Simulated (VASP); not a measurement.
# MgCd2SeS2 (P-4m2) in VASP: relaxation of cell and atoms with PBE

Aim: the relaxation of cell and atoms of MgCd2SeS2 with PBE.

All numbers are computed with VASP 6.6.1; they aren't measurements. Logs are shortened: lines on timing, memory, paths and dates and some standing lists are left out, and cuts for length are marked.

### Step 1. The cell of the first run

The structure is tetragonal, space group P-4m2 (No. 115). Conventional cell: a = 3.762 Å, b = 3.762 Å, c = 10.693 Å, α = 90.00°, β = 90.00°, γ = 90.00°. Mg (site symmetry -4m2) has 4 Se at 2.66 Å within 3.5 Å. Cd (site symmetry 2mm) has 5 S at 2.68 Å and 4 Cd at 3.56 Å within 3.6 Å. Within 3.5 Å of Se (site symmetry -4m2) lie 4 Mg at 2.66 Å. S (site symmetry 2mm) has 5 Cd at 2.68 Å within 3.5 Å.

The cell was generated, and may not be a known phase.

### Step 2. Relaxation of cell and atoms, PBE

Contents of INCAR:

```
SYSTEM = MgCd2SeS2
  ALGO = Normal
  EDIFF = 1E-6
  EDIFFG = -0.01
  ENCUT = 600
  GGA = PE
  IBRION = 2
  ISIF = 3
  ISMEAR = 0
  LASPH = .TRUE.
  LCHARG = .FALSE.
  LREAL = .FALSE.
  LWAVE = .FALSE.
  NELM = 80
  NSW = 100
  PREC = Accurate
  SIGMA = 0.02
```

Contents of KPOINTS:

```
k-points
0
G
  8 8 4
  0 0 0
```

Contents of POSCAR:

```
MgCd2SeS2
1.0
    3.7619582846      0.0000000000      0.0000000000
    0.0000000000      3.7619582846      0.0000000000
    0.0000000000      0.0000000000     10.6934453205
Mg Cd Se S
1 2 1 2
Direct
    0.0000000000      0.0000000000      0.0000000000
    0.5000000000      0.0000000000      0.6106883160
    0.0000000000      0.5000000000      0.3893116840
    0.5000000000      0.5000000000      0.0000000000
    0.5000000000      0.0000000000      0.3596026534
    0.0000000000      0.5000000000      0.6403973466
```

Potentials or basis: VASP PAW PBE potentials, release 64 (Mg, Cd, Se, S).

The run is started by

```sh
> cat potpaw_PBE.64/Mg/POTCAR potpaw_PBE.64/Cd/POTCAR potpaw_PBE.64/Se/POTCAR potpaw_PBE.64/S/POTCAR > POTCAR
> mpirun -np 1 vasp_std > vasp.out
```

OUTCAR:

```text
SYSTEM = MgCd2SeS2
   EDIFF = 1E-6
   EDIFFG = -0.01
   ENCUT = 600
   GGA = PE
   IBRION = 2
   ISIF = 3
   ISMEAR = 0
   LASPH = .TRUE.
   LREAL = .FALSE.
   NELM = 80
   NSW = 100
   PREC = Accurate

 ion  position               nearest neighbor table
   1  0.000  0.000  0.000-   4 2.66   4 2.66   4 2.66   4 2.66
   2  0.500  0.000  0.611-   6 2.68   6 2.68   6 2.68   6 2.68   5 2.68   3 3.56   3 3.56   3 3.56
                             3 3.56
   3  0.000  0.500  0.389-   5 2.68   5 2.68   5 2.68   5 2.68   6 2.68   2 3.56   2 3.56   2 3.56
                             2 3.56
   4  0.500  0.500  0.000-   1 2.66   1 2.66   1 2.66   1 2.66
   5  0.500  0.000  0.360-   3 2.68   3 2.68   3 2.68   3 2.68   2 2.68
   6  0.000  0.500  0.640-   2 2.68   2 2.68   2 2.68   2 2.68   3 2.68

  LATTYP: Found a simple tetragonal cell.
 ALAT       =     3.7619582846
 C/A-ratio  =     2.8425209722

  Lattice vectors:

 A1 = (   3.7619582846,   0.0000000000,   0.0000000000)
 A2 = (   0.0000000000,   3.7619582846,   0.0000000000)
 A3 = (   0.0000000000,   0.0000000000,  10.6934453205)

Analysis of symmetry for initial positions (statically):
=====================================================================
 Subroutine PRICEL returns:
 Original cell was already a primitive cell.

 Routine SETGRP: Setting up the symmetry group for a
 simple tetragonal supercell.

 Subroutine GETGRP returns: Found  8 space group operations
 (whereof  8 operations were pure point group operations)
 out of a pool of 16 trial point group operations.

The static configuration has the point symmetry D_2d.

Analysis of symmetry for dynamics (positions and initial velocities):
=====================================================================
 Subroutine PRICEL returns:
 Original cell was already a primitive cell.

 Routine SETGRP: Setting up the symmetry group for a
 simple tetragonal supercell.

 Subroutine GETGRP returns: Found  8 space group operations
 (whereof  8 operations were pure point group operations)
 out of a pool of 16 trial point group operations.

The dynamic configuration has the point symmetry D_2d.

 Subroutine INISYM returns: Found  8 space group operations
 (whereof  8 operations are pure point group operations),
 and found     1 'primitive' translations

[... 123 lines left out ...]
  volume/ion in A,a.u.               =      25.22       170.21
  Fermi-wavevector in a.u.,A,eV,Ry     =   1.084536  2.049475 16.003413  1.176218
  Thomas-Fermi vector in A             =   2.220628
   LORBIT       =      0    0 simple, 1 ext, 2 COOP (PROOUT), +10 PAW based schemes
   GGA     = PE    functional components
   LHFCALC =     F    Hartree Fock is set to
   AEXX    =    0.0000 exact exchange contribution
   IVDW    =     0    specifies the selected vdW correction
   LEPSILON=     F    determine dielectric tensor
   LRPA    =     F    only Hartree local field effects (RPA)
 conjugate gradient relaxation of ions
 non-spin polarized calculation
 Gauss-broadening in eV      SIGMA  =   0.02
  energy-cutoff  :      600.00
  volume of cell :      151.34
 maximum number of plane-waves:      5090
   NGX = 15   NGY = 15   NGZ = 43

--------------------------------------- Ionic step        1  -------------------------------------------

 number of electron      44.0000004 magnetization

 Free energy of the ion-electron system (eV)
  ---------------------------------------------------
  ext. energy  EPLUGINS =         0.00000000
  ---------------------------------------------------
  free energy    TOTEN  =       -18.13995774 eV

  energy without entropy =      -18.13995774  energy(sigma->0) =      -18.13995774

------------------------ aborting loop because EDIFF is reached ----------------------------------------

  FORCE on cell =-STRESS in cart. coord.  units (eV):
  Direction    XX          YY          ZZ          XY          YZ          ZX
  --------------------------------------------------------------------------------------
  -------------------------------------------------------------------------------------
  Total       -0.0577504     -0.0577504      0.5089354      0.0000000     -0.0000000      0.0000000
  in kB       -0.6113922     -0.6113922      5.3880011      0.0000000     -0.0000000      0.0000000
  external PRESSURE =       1.3884056 kB  Pullay stress =       0.0000000 kB
[... 101 lines left out ...]
  FREE ENERGIE OF THE ION-ELECTRON SYSTEM (eV)
  ---------------------------------------------------
  free  energy   TOTEN  =       -18.1425398653 eV

  energy  without entropy=      -18.1425398653  energy(sigma->0) =      -18.14253987

[... ionic steps 4 to 14 ...]

--------------------------------------- Ionic step       15  -------------------------------------------

 number of electron      44.0000012 magnetization

------------------------ aborting loop because EDIFF is reached ----------------------------------------
[... 75 lines left out ...]
--------------------------------------- Ionic step       17  -------------------------------------------

 number of electron      44.0000010 magnetization

 Free energy of the ion-electron system (eV)
  ---------------------------------------------------
  ext. energy  EPLUGINS =         0.00000000
  ---------------------------------------------------
  free energy    TOTEN  =       -18.14503577 eV

  energy without entropy =      -18.14503577  energy(sigma->0) =      -18.14503577

 E-fermi :   1.5644     XC(G=0):  -8.6974

 val. band max:        1.4326813131   @ k =   0.5000   0.5000   0.0000
 cond. band min:       2.1057708314   @ k =   0.0000   0.0000   0.0000
 fundamental gap:      0.6730895183
 Fermi energy:         1.5644247423

 k-point     1 :       0.0000    0.0000    0.0000
  band No.  band energies     occupation
      1     -11.4092      2.00000
      2     -11.0149      2.00000
      3     -10.4528      2.00000
      4      -6.7693      2.00000
      5      -6.6053      2.00000
      6      -6.5646      2.00000
[... 685 lines left out ...]
     25       5.3606      0.00000
     26       5.6570      0.00000

 [... further k-points ...]

------------------------ aborting loop because EDIFF is reached ----------------------------------------

  FORCE on cell =-STRESS in cart. coord.  units (eV):
  Direction    XX          YY          ZZ          XY          YZ          ZX
  --------------------------------------------------------------------------------------
  -------------------------------------------------------------------------------------
  Total        0.0107711      0.0107711     -0.0028962      0.0000000     -0.0000000      0.0000000
  in kB        0.1103846      0.1103846     -0.0296807      0.0000000     -0.0000000      0.0000000
  external PRESSURE =       0.0636961 kB  Pullay stress =       0.0000000 kB
[... 21 lines left out ...]
  FREE ENERGIE OF THE ION-ELECTRON SYSTEM (eV)
  ---------------------------------------------------
  free  energy   TOTEN  =       -18.1450357652 eV

  energy  without entropy=      -18.1450357652  energy(sigma->0) =      -18.14503577

 reached required accuracy - stopping structural energy minimisation
```

CONTCAR:

```text
MgCd2SeS2
   1.00000000000000
     3.7544322329280782    0.0000000000000000    0.0000000000000000
     0.0000000000000000    3.7544322329280782   -0.0000000000000000
    -0.0000000000000000    0.0000000000000000   11.0910739282344171
  Mg              Cd              Se              S
     1     2     1     2
Direct
     0.0000000000000000    0.0000000000000000    1.0000000000000000
     0.5000000000000000    0.0000000000000000    0.6070791738056757
     0.0000000000000000    0.5000000000000000    0.3929208261943243
     0.5000000000000000    0.5000000000000000    1.0000000000000000
     0.5000000000000000    1.0000000000000000    0.3624959739092072
     0.0000000000000000    0.5000000000000000    0.6375040260907930

  0.00000000E+00  0.00000000E+00  0.00000000E+00
  0.00000000E+00  0.00000000E+00  0.00000000E+00
  0.00000000E+00  0.00000000E+00  0.00000000E+00
  0.00000000E+00  0.00000000E+00  0.00000000E+00
  0.00000000E+00  0.00000000E+00  0.00000000E+00
  0.00000000E+00  0.00000000E+00  0.00000000E+00
```

Run time: 35 min. Hardware: 1 thread of Intel Xeon 6975P-C (Granite Rapids), shared host; peak memory 0.47 GiB.

Results:

```yaml
Free_energy: -18.1450 eV
Relaxed_volume: 26.06 Å³/atom
Relaxed_cell: a = 3.754 Å, b = 3.754 Å, c = 11.091 Å, α = 90.00°, β = 90.00°, γ = 90.00°
Space_group_after_relaxing_to_0.1_Å: P-4m2 (No. 115)
Energy_gained_by_relaxing: 0.8 meV/atom
Ionic_steps: 17
Pressure_after_relaxing: 0.0 GPa
Largest_force_after_relaxing: 0.005 eV/Å
Band_gap_on_the_k_mesh: 0.67 eV (least direct gap 0.69 eV)
```

Forces on the atoms (eV/Å):
```
Mg   0.000  0.000  0.000
Cd   0.000  0.000 -0.001
Cd   0.000  0.000  0.001
Se   0.000  0.000  0.000
S    0.000  0.000  0.005
S    0.000  0.000 -0.005
```

The path:
```tsv
step	energy change (eV)	largest force (eV/Å)	pressure (GPa)	volume (Å³)
1	0.0000	0.0720	0.14	151.34
2	-0.0021	0.0208	0.01	151.82
3	-0.0026	0.0171	-0.05	152.14
4	-0.0026	0.0225	-0.06	152.21
5	-0.0028	0.0202	0.08	152.02
6	-0.0028	0.0204	0.07	152.04
7	-0.0029	0.0199	0.06	152.19
8	-0.0034	0.0184	0.06	152.66
9	-0.0041	0.0226	0.05	153.58
10	-0.0045	0.0337	0.06	155.43
11	-0.0048	0.0303	-0.06	156.01
12	-0.0048	0.0301	-0.07	156.04
13	-0.0049	0.0130	0.01	156.03
14	-0.0049	0.0149	0.01	156.02
15	-0.0050	0.0111	0.02	156.07
16	-0.0050	0.0035	0.05	156.19
17	-0.0051	0.0050	0.01	156.34
```

Final structure:
```xyz
6
Lattice="3.7544 0.0000 0.0000 0.0000 3.7544 0.0000 0.0000 0.0000 11.0911" Properties=species:S:1:pos:R:3 pbc="T T T"
Mg    0.0000    0.0000   11.0911
Cd    1.8772    0.0000    6.7332
Cd    0.0000    1.8772    4.3579
Se    1.8772    1.8772   11.0911
S     1.8772    3.7544    4.0205
S     0.0000    1.8772    7.0706
```

Levels at points of the mesh, in eV from the valence-band top:
```
           k point  band 19  band 20  band 21  band 22  band 23  band 24  band 25  band 26
(0.00, 0.00, 0.00)    -1.25    -0.87    -0.54    -0.54     0.67     1.18     2.40     5.35
(0.50, 0.00, 0.00)    -0.71    -0.11    -0.09    -0.04     2.83     3.93     4.52     4.94
(0.50, 0.50, 0.00)    -3.03    -2.14    -2.14     0.00     0.72     0.72     1.51     5.54
(0.00, 0.00, 0.50)    -1.25    -1.25    -0.54    -0.54     1.10     1.19     2.10     5.33
(0.50, 0.00, 0.50)    -0.52    -0.11    -0.09    -0.05     3.43     3.64     3.66     5.05
(0.50, 0.50, 0.50)    -3.02    -2.12    -2.12    -0.01     0.68     0.68     1.53     5.14
```

Caveat: semilocal functionals underestimate gaps, and a narrow one can read as zero. A k mesh can miss the band edges.
